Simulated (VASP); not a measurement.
# C (P-1) in VASP: single point with PBEsol

Aim: the single point of C with PBEsol.

Everything below comes from runs of VASP 6.6.1. Logs are shortened: lines on timing, memory, paths and dates and some standing lists are left out, and cuts for length are marked.

## 1. The cell of the first run

The typed cell holds 6 atoms: a = 2.459 Å, b = 2.459 Å, c = 11.040 Å, α = 83.73°, β = 80.38°, γ = 60.00°.

## 2. Single point, PBEsol (the part above a cut slid along it)

INCAR reads:

```
SYSTEM = C
PREC     = Accurate       ! precision mode
ENCUT    = 520            ! plane-wave cutoff, eV
EDIFF    = 1E-7           ! SCF threshold, eV
ISMEAR   = 0              ! smearing method
SIGMA    = 0.05           ! smearing width, eV
LREAL    = .FALSE.        ! projectors in reciprocal space
LASPH    = .TRUE.         ! aspherical terms in the spheres
NELM     = 60             ! most SCF steps
ALGO     = Normal         ! electronic algorithm
ISIF     = 2              ! what is computed and relaxed
LWAVE    = .FALSE.        ! write WAVECAR
LCHARG   = .FALSE.        ! write CHGCAR
GGA      = PS             ! functional
NBANDS   = 21             ! bands
```

KPOINTS reads:

```
Automatic mesh
0
G
  12 12 3
  0 0 0
```

POSCAR reads:

```
C
1.0
    0.0000000000      2.4588631543      0.0000000000
   -2.1294220588      1.2294315772      0.0088643343
   -0.2811437789      1.8441473657     10.8809559843
C
6
Direct
    0.3888692843      0.9722162016      0.1666968199
    0.2777581732      0.1944384238      0.8333634866
   -0.1666862713      0.5833273127      0.5000301532
    0.1666640491     -0.0833328683      0.5000031801
    0.7222196046      0.3055560206      0.1666698468
   -0.3888915065      0.5277782428      0.8333365134
```

Potentials or basis: VASP PAW PBE potentials, release 64 (C).

Launch:

```sh
cat potpaw_PBE.64/C/POTCAR > POTCAR
mpirun -np 1 vasp_std > vasp.out
```

OUTCAR:

```text
SYSTEM = C
   PREC = Accurate
   ENCUT = 520
   EDIFF = 1E-7
   ISMEAR = 0
   LREAL = .FALSE.
   LASPH = .TRUE.
   NELM = 60
   ISIF = 2
   GGA = PS

 ion  position               nearest neighbor table
   1  0.389  0.972  0.167-   5 1.42   5 1.42   5 1.42
   2  0.278  0.194  0.833-   6 1.42   6 1.42   6 1.42
   3  0.833  0.583  0.500-   4 1.42   4 1.42   4 1.42
   4  0.167  0.917  0.500-   3 1.42   3 1.42   3 1.42
   5  0.722  0.306  0.167-   1 1.42   1 1.42   1 1.42
   6  0.611  0.528  0.833-   2 1.42   2 1.42   2 1.42

  Warning from LATTYP: Got some problem with cell dimensions!
  Tried to take original basis but could not verify dimensions!
  LATTYP: Found a triclinic cell.
 ALAT       =     2.4588653651
 B/A-ratio  =     1.0000000000
 C/A-ratio  =     4.6559603579
 COS(alpha) =     0.0021540187
 COS(beta)  =     0.2706266121
 COS(gamma) =     0.5000008991

  Lattice vectors:

 A1 = (  -2.1294220588,  -1.2294315771,   0.0088643343)
 A2 = (  -2.1294220588,   1.2294315772,   0.0088643343)
 A3 = (  -1.8482782799,  -3.0735789428, -10.8720916500)

Analysis of symmetry for initial positions (statically):
=====================================================================
 Subroutine PRICEL returns:
 Original cell was already a primitive cell.

 Routine SETGRP: Setting up the symmetry group for a
 triclinic supercell.

 Subroutine GETGRP returns: Found  2 space group operations
 (whereof  1 operations were pure point group operations)
 out of a pool of  2 trial point group operations.

The static configuration has the point symmetry C_1 .
 The point group associated with its full space group is S_2 .

Analysis of symmetry for dynamics (positions and initial velocities):
=====================================================================
 Subroutine PRICEL returns:
 Original cell was already a primitive cell.

 Routine SETGRP: Setting up the symmetry group for a
 triclinic supercell.

 Subroutine GETGRP returns: Found  2 space group operations
 (whereof  1 operations were pure point group operations)
 out of a pool of  2 trial point group operations.

The dynamic configuration has the point symmetry C_1 .
 The point group associated with its full space group is S_2 .

 Subroutine INISYM returns: Found  2 space group operations
 (whereof  1 operations are pure point group operations),
 and found     1 'primitive' translations

----------------------------------------------------------------------------------------

                                     Primitive cell

  volume of cell :      56.9661

  direct lattice vectors                    reciprocal lattice vectors
     0.000000000  2.458863154  0.000000000     0.234543790  0.406692011 -0.062867589
    -2.129422059  1.229431577  0.008864334    -0.469661506  0.000000000 -0.012135185
    -0.281143779  1.844147366 10.880955984     0.000382617  0.000000000  0.091913576

  length of vectors
     2.458863154  2.458865365 11.039706720     0.473668148  0.469818255  0.091914372

  position of ions in fractional coordinates (direct lattice)
     0.388869284  0.972216202  0.166696820
     0.277758173  0.194438424  0.833363487
     0.833313729  0.583327313  0.500030153
     0.166664049  0.916667132  0.500003180
     0.722219605  0.305556021  0.166669847
     0.611108493  0.527778243  0.833336513

  ion indices of the primitive-cell ions
   primitive index   ion index
                 1           1
                 2           2
                 3           3
                 4           4
                 5           5
                 6           6

----------------------------------------------------------------------------------------

 KPOINTS: Automatic mesh

Automatic generation of k-mesh.
 Grid dimensions read from file:
 generate k-points for:   12   12    3

 Generating k-lattice:

  Cartesian coordinates                     Fractional coordinates (reciprocal lattice)
     0.019545316  0.033891001 -0.005238966     0.083333333  0.000000000  0.000000000
    -0.039138459  0.000000000 -0.001011265     0.000000000  0.083333333  0.000000000
     0.000127539  0.000000000  0.030637859     0.000000000  0.000000000  0.333333333

  Length of vectors
     0.039472346  0.039151521  0.030638124

  Shift w.r.t. Gamma in fractional coordinates (k-lattice)
     0.000000000  0.000000000  0.000000000

 Subroutine IBZKPT returns following result:
 ===========================================

 Found    218 irreducible k-points:

 Following reciprocal coordinates:
            Coordinates               Weight
  0.000000  0.000000  0.000000      1.000000
  0.083333  0.000000 -0.000000      2.000000
  0.166667 -0.000000 -0.000000      2.000000
  0.250000  0.000000 -0.000000      2.000000
  0.333333  0.000000  0.000000      2.000000
  0.416667 -0.000000  0.000000      2.000000
[... 16 lines left out ...]
  0.250000  0.166667 -0.000000      2.000000
  0.333333  0.166667 -0.000000      2.000000
 [... further k-points ...]
   k-points           NKPTS =    218   k-points in BZ     NKDIM =    218   number of bands    NBANDS=     21
   number of dos      NEDOS =    301   number of ions     NIONS =      6
   total plane-waves  NPLWV =  27216
   dimension x,y,z NGX =    18 NGY =   18 NGZ =   84
   dimension x,y,z NGXF=    36 NGYF=   36 NGZF=  168
   ions per type =               6
   NGX,Y,Z   is equivalent  to a cutoff of  12.17, 12.17, 12.65 a.u.
   NGXF,Y,Z  is equivalent  to a cutoff of  24.34, 24.34, 25.30 a.u.
 SYSTEM =  C
   PREC   = accura    normal or accurate (medium, high low for compatibility)
   ISTART =      0    job   : 0-new  1-cont  2-samecut
   ICHARG =      2    charge: 1-file 2-atom 10-const
   ISPIN  =      1    spin polarized calculation?
   LNONCOLLINEAR =      F non collinear calculations
   LSORBIT =      F    spin-orbit coupling
   LASPH  =      T    aspherical Exc in radial PAW
   ENCUT  =  520.0 eV  38.22 Ry    6.18 a.u.   4.57  4.57 20.53*2*pi/ulx,y,z
   NELM   =     60;   NELMIN=  2; NELMDL= -5     # of ELM steps
   EDIFF  = 0.1E-06   stopping-criterion for ELM
   LREAL  =      F    real-space projection
   EDIFFG = 0.1E-05   stopping-criterion for IOM
   NSW    =      0    number of steps for IOM
   IBRION =     -1    ionic relax: 0-MD 1-quasi-New 2-CG
   NFREE  =      0    steps in history (QN), initial steepest desc. (CG)
   ISIF   =      2    stress and relaxation
   ISYM   =      2    0-nonsym 1-usesym 2-fastsym
   POTIM  = 0.5000    time-step for ionic-motion
   TEBEG  =    0.0;   TEEND  =   0.0 temperature during run
   PSTRESS=    0.0 pullay stress
   NELECT =      24.0000    total number of electrons
   NUPDOWN=      -1.0000    fix difference up-down
   EMIN   =  10.00;   EMAX   =-10.00  energy-range for DOS
   EFERMI =   0.00;   METHOD = LEGACY
   ISMEAR =     0;   SIGMA  =   0.05  broadening in eV -4-tet -1-fermi 0-gaus
   EFERMI_NEDOS =   21; number of points for ismear=-14 and -15
   IALGO  =     38    algorithm
   IMIX   =      4    mixing-type and parameters
     AMIX     =   0.40;   BMIX     =  1.00
     AMIX_MAG =   1.60;   BMIX_MAG =  1.00
  volume/ion in A,a.u.               =       9.49        64.07
  Fermi-wavevector in a.u.,A,eV,Ry     =   1.227269  2.319202 20.492948  1.506189
  Thomas-Fermi vector in A             =   2.362239
   LORBIT       =      0    0 simple, 1 ext, 2 COOP (PROOUT), +10 PAW based schemes
   GGA     = PS    functional components
   LHFCALC =     F    Hartree Fock is set to
   AEXX    =    0.0000 exact exchange contribution
   IVDW    =     0    specifies the selected vdW correction
   LEPSILON=     F    determine dielectric tensor
   LRPA    =     F    only Hartree local field effects (RPA)
 non-spin polarized calculation
 Gauss-broadening in eV      SIGMA  =   0.05
  energy-cutoff  :      520.00
  volume of cell :       56.97
 maximum number of plane-waves:      1562
   NGX =  9   NGY =  9   NGZ = 41

 number of electron      23.9999994 magnetization

 Free energy of the ion-electron system (eV)
  ---------------------------------------------------
  ext. energy  EPLUGINS =         0.00000000
  ---------------------------------------------------
  free energy    TOTEN  =       -57.85878792 eV

  energy without entropy =      -57.85875167  energy(sigma->0) =      -57.85876980

 E-fermi :   3.9881     XC(G=0): -10.0101

 val. band max:        3.9028056224   @ k =   0.3333  -0.3333   0.3333
 cond. band min:       4.0713962707   @ k =   0.3333  -0.3333   0.3333
 fundamental gap:      0.1685906482
 Fermi energy:         3.9881464284

 k-point     1 :       0.0000    0.0000    0.0000
  band No.  band energies     occupation
      1     -15.6288      2.00000
      2     -15.5068      2.00000
      3     -15.5066      2.00000
      4      -4.0479      2.00000
      5      -4.0462      2.00000
      6      -3.0116      2.00000
[... 13 lines left out ...]
     20      12.3537      0.00000
     21      12.3571      0.00000

 k-point     2 :       0.0833    0.0000   -0.0000
  band No.  band energies     occupation
      1     -15.4623      2.00000
      2     -15.3509      2.00000
      3     -15.3341      2.00000
      4      -3.9059      2.00000
      5      -3.7833      2.00000
      6      -2.8245      2.00000
[... 13 lines left out ...]
     20      13.0569      0.00000
     21      13.0585      0.00000

 k-point     3 :       0.1667   -0.0000   -0.0000
  band No.  band energies     occupation
      1     -14.9648      2.00000
      2     -14.8674      2.00000
      3     -14.8353      2.00000
      4      -3.3615      2.00000
      5      -3.1226      2.00000
      6      -2.2687      2.00000
[... 13 lines left out ...]
     20      13.4840      0.00000
     21      13.5726      0.00000
[... 457 lines left out ...]
 k-point    23 :       0.2500    0.1667   -0.0000
  band No.  band energies     occupation
      1     -14.4679      2.00000
      2     -14.3903      2.00000
      3     -14.3378      2.00000
      4      -2.8351      2.00000
      5      -2.4381      2.00000
      6      -2.4150      2.00000
[... 13 lines left out ...]
     20      12.9102      0.00000
     21      13.1915      0.00000

 k-point    24 :       0.3333    0.1667   -0.0000
  band No.  band energies     occupation
      1     -13.6501      2.00000
      2     -13.5889      2.00000
      3     -13.5263      2.00000
      4      -3.7428      2.00000
      5      -3.7214      2.00000
      6      -3.7152      2.00000
[... 13 lines left out ...]
     20      14.0823      0.00000
     21      14.1382      0.00000

 [... further k-points ...]

------------------------ aborting loop because EDIFF is reached ----------------------------------------

  FORCE on cell =-STRESS in cart. coord.  units (eV):
  Direction    XX          YY          ZZ          XY          YZ          ZX
  --------------------------------------------------------------------------------------
  -------------------------------------------------------------------------------------
  Total        0.3605043      0.3677039     -0.0251683      0.0082700      0.0472440      0.0249729
  in kB       10.1392220     10.3417116     -0.7078619      0.2325953      1.3287427      0.7023645
  external PRESSURE =       6.5910239 kB  Pullay stress =       0.0000000 kB

 VOLUME and BASIS-vectors are now :
 -----------------------------------------------------------------------------
  energy-cutoff  :      520.00
  volume of cell :       56.97
      direct lattice vectors                 reciprocal lattice vectors
     0.000000000  2.458863154  0.000000000     0.234543790  0.406692011 -0.062867589
    -2.129422059  1.229431577  0.008864334    -0.469661506  0.000000000 -0.012135185
    -0.281143779  1.844147366 10.880955984     0.000382617  0.000000000  0.091913576

 POSITION                                       TOTAL-FORCE (eV/Angst)
 -----------------------------------------------------------------------------------
     -2.11712      2.45886      1.82244         0.002337      0.004122      0.012218
     -0.64834      2.45886      9.06951        -0.003180     -0.005012     -0.001000
     -1.38273      3.68829      5.44598        -0.001231     -0.001725      0.008698
     -2.09254      2.45886      5.44864         0.001231      0.001725     -0.008698
     -0.69752      2.45886      1.81624         0.003180      0.005012      0.001000
     -1.35815      3.68829      9.07218        -0.002337     -0.004122     -0.012218
 -----------------------------------------------------------------------------------
    total drift:                                0.000000     -0.000000     -0.000001

  FREE ENERGIE OF THE ION-ELECTRON SYSTEM (eV)
  ---------------------------------------------------
  free  energy   TOTEN  =       -57.8587879212 eV

  energy  without entropy=      -57.8587516711  energy(sigma->0) =      -57.85876980
```

It took 2.2 min on 1 thread of AMD EPYC 9R45 (Zen 5), shared host; peak memory 0.26 GiB.

Results:

| Item | Value |
| --- | --- |
| Free energy | -57.8588 eV |
| Pressure | 0.7 GPa |
| Largest force | 0.013 eV/Å |

Forces in eV/Å, atoms in the order of the input:
```
C    0.002  0.004  0.012
C   -0.003 -0.005 -0.001
C   -0.001 -0.002  0.009
C    0.001  0.002 -0.009
C    0.003  0.005  0.001
C   -0.002 -0.004 -0.012
```

Stress tensor (GPa, compression positive):
```
 1.01  0.02  0.07
 0.02  1.03  0.13
 0.07  0.13 -0.07
```

Caveat: the cell differs from its parent crystal (the part above a cut slid along it); this functional lacks dispersion, which binds layers or chains, so the pressure and a relaxed spacing across them are unreliable; the PAW data sets were made with another functional, which shifts forces and pressure a little.
